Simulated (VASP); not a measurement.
Wanted: the native input for a VASP 6.6.1 run.

```yaml
Task: single point
Functional: PBE
Potentials_or_basis: VASP PAW PBE potentials, release 64 (Tm_3, Si, O), 4f in core
Cutoff: 600 eV
k_mesh: 4 × 4 × 4
Occupations: gaussian, width 0.15 eV
Spin: no spin polarisation
Dipole_correction: no
Further_INCAR_settings: ALGO = Normal; EDIFF = 1e-06; NBANDS = 22
```

The structure of Tm2SiO lies in POSCAR:

```
Tm2SiO
1.0
    5.3510295484      0.0000000034      0.0000000000
   -2.6755147771      4.6341275236      0.0000000000
    0.0000000000      0.0000000000      3.5373262681
Tm Si O
2 1 1
Direct
    0.3333333333      0.6666666667      0.5000000000
    0.6666666667      0.3333333333      0.5000000000
    0.0000000000      0.0000000000      0.5000000000
    0.0000000000      0.0000000000      0.0000000000
```

The cell was generated, and may not be a known phase.

These files were run (other wordings do the same):

INCAR

```
ALGO = Normal
EDIFF = 1E-6
ENCUT = 600
GGA = PE
GGA_COMPAT = F
ISIF = 2
ISMEAR = 0
LASPH = T
LCHARG = T
LELF = T
LMAXMIX = 6
LREAL = F
LVHAR = T
LWAVE = F
NBANDS = 22
NELM = 200
PREC = Accurate
SIGMA = 0.15
```

KPOINTS

```
k-points
0
Gamma
  4 4 4
```

Potentials or basis: VASP PAW PBE potentials, release 64 (Tm_3, Si, O), 4f in core.

Run with:

```bash
$ cat potpaw_PBE.64/Tm_3/POTCAR potpaw_PBE.64/Si/POTCAR potpaw_PBE.64/O/POTCAR > POTCAR
$ mpirun -np 1 vasp_std > vasp.out
```

Results of the run:

The pressure is 0.5 GPa. The band gap on the k mesh is zero (bands 14 and 15 overlap by 0.60 eV).

Caveat: the k points lie up to 0.44 Å⁻¹ apart, too coarse for converged energies and pressures of a metal; spin-orbit coupling is left out, which moves the levels of the heavy elements; the 4f electrons are frozen in the core, so they carry no moment and show no levels; the run has no spin polarisation.

Run time: 37 s on 1 thread of AMD EPYC 7R43 64-Core Processor (Zen 3), on a shared host, peak memory 0.22 GiB.
